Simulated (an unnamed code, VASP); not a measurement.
**FeCo3Ge4 in VASP and in the unnamed code**

INCAR

```
SYSTEM = FeCo3Ge4
PREC     = Accurate       ! precision mode
ENCUT    = 520            ! plane-wave cutoff, eV
EDIFF    = 1E-7           ! SCF threshold, eV
ISMEAR   = 0              ! smearing method
SIGMA    = 0.1            ! smearing width, eV
LREAL    = .FALSE.        ! projectors in reciprocal space
LASPH    = .TRUE.         ! aspherical terms in the spheres
NELM     = 150            ! most SCF steps
ALGO     = Normal         ! electronic algorithm
ISIF     = 2              ! what is computed and relaxed
LWAVE    = .FALSE.        ! write WAVECAR
LCHARG   = .FALSE.        ! write CHGCAR
ISPIN    = 2              ! spin polarisation
MAGMOM   = 0 0 0 0 0.95 0.17 0.17 0.17 ! initial moments
LORBIT   = 11             ! projections on sites
LMAXMIX  = 4              ! l up to which the mixer works
GGA      = PE             ! functional
NBANDS   = 60             ! bands
```

KPOINTS

```
regular mesh
0
G
  6 6 6
  0 0 0
```

Contents of POSCAR:

```
FeCo3Ge4
1.0
    3.2873023000      1.8979249000      2.6794081000
   -3.2873023000      1.8979249000      2.6794081000
    0.0000000000     -3.7958498000      2.6794081000
Ge Fe Co
4 1 3
Direct
    0.8387720000      0.3401250000      0.6635030000
    0.6635030000      0.8387720000      0.3401250000
    0.3401250000      0.6635030000      0.8387720000
    0.1601180000      0.1601180000      0.1601180000
    0.8653140000      0.8653140000      0.8653140000
    0.1356130000      0.6313250000      0.3652310000
    0.3652310000      0.1356130000      0.6313250000
    0.6313250000      0.3652310000      0.1356130000
```

Input for the unnamed code:

```yaml
crystal:
  lattice:
    - [3.2873023, 1.8979249, 2.6794081]
    - [-3.2873023, 1.8979249, 2.6794081]
    - [0.0, -3.7958498, 2.6794081]
  atoms:
    - { symbol: Ge, position: [0.838772, 0.340125, 0.663503] }
    - { symbol: Ge, position: [0.663503, 0.838772, 0.340125] }
    - { symbol: Ge, position: [0.340125, 0.663503, 0.838772] }
    - { symbol: Ge, position: [0.160118, 0.160118, 0.160118] }
    - { symbol: Fe, position: [0.865314, 0.865314, 0.865314], spin: 0.95 }
    - { symbol: Co, position: [0.135613, 0.631325, 0.365231], spin: 0.17 }
    - { symbol: Co, position: [0.365231, 0.135613, 0.631325], spin: 0.17 }
    - { symbol: Co, position: [0.631325, 0.365231, 0.135613], spin: 0.17 }
basis:
  ecutwfc: 420
kpoints:
  mp_grid: { grid: [6, 6, 6] }
hamiltonian:
  xc: pbe
scf:
  occupations: { method: gaussian, width: 0.1 }
  lower_state_search: "off"
output:
  forces: true
  stress: true
  eigenvalues: true
  populations: true
magnetization:
  spin_polarized: true
```

Alike in both runs: task single point; functional PBE; k mesh 6 × 6 × 6; occupations gaussian, width 0.1 eV; collinear spin.

|  | VASP | unnamed code |
| --- | --- | --- |
| version | VASP 6.6.1 | unnamed code |
| potentials or method | VASP PAW PBE potentials, release 64 (Ge_d, Fe, Co) | scalar-relativistic, plane waves, PAW |
| plane-wave cutoff (eV) | 520 | 420 |
| valence electrons in the cell | 91 | 123 |

|  | VASP | unnamed code | unnamed code less VASP |
| --- | --- | --- | --- |
| gap on the k mesh at the Fermi level (eV) | none | none | - |
| pressure (GPa) | 0.1 | 0.0 | -0.18 |
| rms of the force components (eV/Å) | 0.006 | 0.003 | -0.0031 |
| net moment per atom (μB) | 0.14 | 0.14 | 0.000 |
| size of the moment on the site where the two differ most (μB) | 0.87 | 0.85 | -0.017 |

Site moments also hang on the region over which each program counts them. Atom by atom the forces differ by 0.007 eV/Å (rms over components). A gap of «none» marks a metal or a gap that the smearing closes. VASP's potentials hold 91 valence electrons a cell and the unnamed code's 123, so a difference there can come from the potentials and not from the codes.

Run times:

- unnamed code: 36 s of wall time on 4 threads of an Intel Xeon Platinum 8375C (Ice Lake), started by `dft run input.yaml --threads 4 --pin off --max-ram 8192MiB --backend cpu --events-out ev --progress --plain --runs-dir out`.

Each time is that of a single run on a shared host, so it is rough. A run may also have computed things that aren't shown. The unnamed code was a development build.
